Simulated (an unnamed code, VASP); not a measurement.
Two plane-wave programs on SnPb2O3

File INCAR:

```
SYSTEM = SnPb2O3
PREC = Accurate ; ENCUT = 520
EDIFF = 1E-6 ; ISMEAR = 0
SIGMA = 0.02 ; LREAL = .False.
LASPH = .True. ; NELM = 80
ALGO = Normal ; ISIF = 2
LWAVE = .False. ; LCHARG = .False.
GGA = PE ; NBANDS = 72
```

The input KPOINTS:

```
regular mesh
0
Gamma
  8 8 2
  0 0 0
```

The input POSCAR:

```
SnPb2O3
1.0
    3.9871020000      0.0000000000      0.0000000000
    0.0000000000      3.9871020000      0.0000000000
    0.0000000000      0.0000000000     16.4079978000
Sn Pb O
2 4 6
Direct
    0.0000000000      0.5000000000      0.7413130000
    0.5000000000      0.0000000000      0.2586870000
    0.0000000000      0.5000000000      0.0740920000
    0.0000000000      0.5000000000      0.4012470000
    0.5000000000      0.0000000000      0.9259080000
    0.5000000000      0.0000000000      0.5987530000
    0.0000000000      0.0000000000      0.6733270000
    0.0000000000      0.0000000000      0.0000000000
    0.0000000000      0.0000000000      0.3266730000
    0.5000000000      0.5000000000      0.6733270000
    0.5000000000      0.5000000000      0.0000000000
    0.5000000000      0.5000000000      0.3266730000
```

Input for the unnamed code:

```yaml
crystal:
  lattice:
    - [3.987102, 0.0, 0.0]
    - [0.0, 3.987102, 0.0]
    - [0.0, 0.0, 16.4079978]
  atoms:
    - { symbol: Sn, position: [0.0, 0.5, 0.741313] }
    - { symbol: Sn, position: [0.5, 0.0, 0.258687] }
    - { symbol: Pb, position: [0.0, 0.5, 0.074092] }
    - { symbol: Pb, position: [0.0, 0.5, 0.401247] }
    - { symbol: Pb, position: [0.5, 0.0, 0.925908] }
    - { symbol: Pb, position: [0.5, 0.0, 0.598753] }
    - { symbol: O, position: [0.0, 0.0, 0.673327] }
    - { symbol: O, position: [0.0, 0.0, 0.0] }
    - { symbol: O, position: [0.0, 0.0, 0.326673] }
    - { symbol: O, position: [0.5, 0.5, 0.673327] }
    - { symbol: O, position: [0.5, 0.5, 0.0] }
    - { symbol: O, position: [0.5, 0.5, 0.326673] }
basis:
  ecutwfc: 420
kpoints:
  mp_grid: { grid: [8, 8, 2] }
  band_path:
    path:
      - [[0.0, 0.0, 0.0], [0.0, 0.5, 0.0], [0.5, 0.5, 0.0], [0.0, 0.0, 0.0], [0.0, 0.0, 0.5], [0.0, 0.5, 0.5], [0.5, 0.5, 0.5], [0.0, 0.0, 0.5]]
      - [[0.0, 0.5, 0.0], [0.0, 0.5, 0.5]]
      - [[0.5, 0.5, 0.0], [0.5, 0.5, 0.5]]
    npoints: 10
hamiltonian:
  xc: pbe
scf:
  occupations: { method: gaussian, width: 0.02 }
  n_extra_bands: 30
output:
  forces: true
  stress: true
  eigenvalues: true
  populations: true
  dos: { projected: true, de: 0.02, nscf_kmesh: { grid: [12, 12, 3] } }
  bader: false
```

Alike in both runs: task single point; functional PBE; k mesh 8 × 8 × 2; occupations gaussian, width 0.02 eV; no spin polarisation.

```csv
,VASP,unnamed code
version,VASP 6.6.1,unnamed code
potentials or method,"VASP PAW PBE potentials, release 64 (Sn_d, Pb_d, O)","scalar-relativistic, plane waves, PAW"
plane-wave cutoff (eV),520,420
valence electrons in the cell,120,120
```

|  | VASP | unnamed code | unnamed code less VASP |
| --- | --- | --- | --- |
| gap on the k mesh at the Fermi level (eV) | 1.10 | 1.13 | +0.028 |
| least direct gap on the mesh (eV) | 1.12 | 1.15 | +0.025 |
| pressure (GPa) | 0.1 | 0.0 | -0.09 |
| rms of the force components (eV/Å) | 0.021 | 0.001 | -0.0199 |

Atom by atom the forces differ by 0.021 eV/Å (rms over components). With one functional, cell and mesh, what is left measures potentials, basis and numerics.

Spin-orbit coupling is off throughout.

Time and hardware:

- unnamed code: 49 s of wall time on 4 threads of an Arm Neoverse V2, started by `dft run input.yaml --threads 4 --pin off --max-ram 8192MiB --backend cpu --events-out ev --progress --plain --runs-dir out`.

Each run was timed once on a host shared with other jobs, which can slow it. A run may also have computed things that aren't shown. The unnamed code was a development build. These times show the scale of the cost.
